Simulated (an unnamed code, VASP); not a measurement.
MgF2: VASP beside the unnamed code

File INCAR:

```
ALGO = Normal
DIPOL = 0.5 0.5 0.500
EDIFF = 1E-7
EDIFFG = -0.08
ENCUT = 520
GGA = PE
GGA_COMPAT = F
IBRION = 2
IDIPOL = 3
ISIF = 2
ISMEAR = 0
KPAR = 4
LASPH = T
LCHARG = F
LDIPOL = T
LREAL = F
LWAVE = F
NELM = 120
NELMDL = -8
NELMIN = 4
NSW = 80
PREC = Accurate
SIGMA = 0.03
```

File KPOINTS:

```
k-points
0
Gamma
  5 3 1
```

Contents of POSCAR:

```
MgF2
1.0
    3.0600000000      0.0000000000      0.0000000000
    0.0000000000      6.5619509000      0.0000000000
    0.0000000000      0.0000000000     23.1473000000
F Mg
12 6
Direct
    0.0000000000      0.0000000000      0.3024110803
    0.5000000000      0.3030000000      0.3582577666
    0.5000000000      0.6970000000      0.3582577666
    0.0000000000      0.0000000000      0.4141044528
    0.0000000000      0.5000000000      0.4441511537
    0.5000000000      0.8030000000      0.5000021601
    0.5000000000      0.1970000000      0.5000021601
    0.0000000000      0.5000000000      0.5558488463
    0.0000000000      0.0000000000      0.5858955472
    0.5000000000      0.3030000000      0.6417422334
    0.5000000000      0.6970000000      0.6417422334
    0.0000000000      0.0000000000      0.6975889197
    0.0000000000      0.5000000000      0.3582577666
    0.5000000000      0.0000000000      0.3582577666
    0.0000000000      0.0000000000      0.5000021601
    0.5000000000      0.5000000000      0.5000021601
    0.0000000000      0.5000000000      0.6417422334
    0.5000000000      0.0000000000      0.6417422334
```

Input for the unnamed code:

```yaml
crystal:
  lattice:
    - [3.06, 0.0, 0.0]
    - [0.0, 6.5619509, 0.0]
    - [0.0, 0.0, 23.1473]
  atoms:
    - { symbol: F, position: [0.0, 0.0, 0.3024110803] }
    - { symbol: Mg, position: [0.0, 0.5, 0.3582577666] }
    - { symbol: Mg, position: [0.5, 0.0, 0.3582577666] }
    - { symbol: F, position: [0.5, 0.303, 0.3582577666] }
    - { symbol: F, position: [0.5, 0.697, 0.3582577666] }
    - { symbol: F, position: [0.0, 0.0, 0.4141044528] }
    - { symbol: F, position: [0.0, 0.5, 0.4441511537] }
    - { symbol: Mg, position: [0.0, 0.0, 0.5000021601] }
    - { symbol: Mg, position: [0.5, 0.5, 0.5000021601] }
    - { symbol: F, position: [0.5, 0.803, 0.5000021601] }
    - { symbol: F, position: [0.5, 0.197, 0.5000021601] }
    - { symbol: F, position: [0.0, 0.5, 0.5558488463] }
    - { symbol: F, position: [0.0, 0.0, 0.5858955472] }
    - { symbol: Mg, position: [0.0, 0.5, 0.6417422334] }
    - { symbol: Mg, position: [0.5, 0.0, 0.6417422334] }
    - { symbol: F, position: [0.5, 0.303, 0.6417422334] }
    - { symbol: F, position: [0.5, 0.697, 0.6417422334] }
    - { symbol: F, position: [0.0, 0.0, 0.6975889197] }
basis:
  ecutwfc: 420
kpoints:
  mp_grid: { grid: [5, 3, 1] }
hamiltonian:
  xc: pbe
  pseudopotentials: { kind: paw, paw: { folder: soft_1 } }
scf:
  occupations: { method: gaussian, width: 0.03 }
  n_extra_bands: 12
  max_iter: 160
output:
  forces: true
  eigenvalues: true
relax:
  adjacent_minimum: "off"
  f_tol: 0.08
  max_steps: 60
efield:
  axis: 3
  dipole_correction: true
```

Alike in both runs: task relaxation of the atoms; functional PBE; k mesh 5 × 3 × 1; occupations gaussian, width 0.03 eV; no spin polarisation.

|  | VASP | unnamed code |
| --- | --- | --- |
| version | VASP 6.6.1 | unnamed code |
| potentials or method | VASP PAW PBE potentials, release 64 (F, Mg) | scalar-relativistic, plane waves, PAW |
| plane-wave cutoff (eV) | 520 | 420 |
| valence electrons in the cell | 96 | 144 |

|  | VASP | unnamed code | unnamed code less VASP |
| --- | --- | --- | --- |
| gap on the k mesh at the Fermi level, each at its own relaxed structure (eV) | 5.81 | 5.85 | +0.043 |

VASP's potentials hold 96 valence electrons a cell and the unnamed code's 144, so a difference there can come from the potentials and not from the codes.

Run times:

|  | VASP | unnamed code |
| --- | --- | --- |
| wall time | not given | 42 s |
| run on | 4 cores (one MPI rank each) | 4 threads |
| processor | Intel Xeon Platinum 8488C (Sapphire Rapids) | Arm Neoverse V1 |
| launch command | `mpirun -np 4 vasp_std > vasp.out` | `dft run input.yaml --threads 4 --pin off --max-ram 12288MiB --backend cpu --events-out ev --progress --plain --runs-dir out` |

Each run was timed once on a shared host, so it is rough. The unnamed code's time covers its whole relaxation, of 5 steps. The unnamed code was a development build.
